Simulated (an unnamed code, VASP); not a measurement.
## Two plane-wave programs on YN

```
CELL_PARAMETERS angstrom
0.00000 2.62575 2.62575
2.62575 0.00000 2.62575
2.62575 2.62575 0.00000
ATOMIC_POSITIONS crystal
Y 0.00000 0.00000 0.00000
N 0.75000 0.75000 0.75000
```

Alike in both runs: task single point; functional PBE; k mesh 6 × 6 × 6; no spin polarisation.

```csv
,VASP,unnamed code
version,VASP 6.6.1,unnamed code
potentials or method,"VASP PAW PBE potentials, release 64 (Y_sv, N), cutoff 600 eV","plane waves, PAW"
occupations,"gaussian, width 0.01 eV",fixed
valence electrons in the cell,16,16
```

VASP gave:

* pressure (GPa): 1.5

**Question.** Estimate the unnamed code's values.

**Answer.** Pressure (GPa): 1.8.

The unnamed code's warnings: stress scf threshold loose.
